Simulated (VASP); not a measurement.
Input of a VASP 6.6.1 run:

File INCAR:

```
SYSTEM = K3HF4
  PREC = Accurate
  ENCUT = 600
  EDIFF = 1E-6
  ISMEAR = 0
  SIGMA = 0.15
  LREAL = .FALSE.
  LASPH = .TRUE.
  NELM = 120
  ALGO = Normal
  ISIF = 2
  LWAVE = .FALSE.
  LCHARG = .FALSE.
  GGA = PE
  NBANDS = 38
  GGA_COMPAT = .FALSE.
```

Contents of KPOINTS:

```
Automatic mesh
0
G
  3 3 3
  0 0 0
```

File POSCAR:

```
K3HF4
1.0
    3.6304934745      2.0960663831      3.1112063319
   -3.6304934745      2.0960663831      3.1112063319
    0.0000000000     -4.1921327713      3.1112063285
K H F
3 1 4
Direct
    0.2684607018      0.7580002128      0.2307412301
    0.2307412301      0.2684607018      0.7580002128
    0.7580002128      0.2307412301      0.2684607018
    0.8650759099      0.8650759099      0.8650759099
    0.2596868574      0.2596868574      0.2596868574
    0.7436809288      0.0957041251      0.7786500041
    0.7786500041      0.7436809288      0.0957041251
    0.0957041251      0.7786500041      0.7436809288
```

Potentials or basis: VASP PAW PBE potentials, release 64 (K_sv, H, F).

Run with:

```bash
$ cat potpaw_PBE.64/K_sv/POTCAR potpaw_PBE.64/H/POTCAR potpaw_PBE.64/F/POTCAR > POTCAR
$ mpirun -np 1 vasp_std > vasp.out
```

Q: Predict the band gap on the k mesh.

A: 5.43 eV.

Q: Predict the largest force.

A: 0.070 eV/Å.

Stress tensor (GPa, compression positive):
```
-0.15  0.00  0.00
 0.00 -0.15  0.00
 0.00  0.00  0.28
```

Run time: the PBE single point behind this (8 atoms in its input) took 31 s of wall time on one MPI rank of Intel Xeon 8481C. The host was shared with other jobs, which can slow a run.
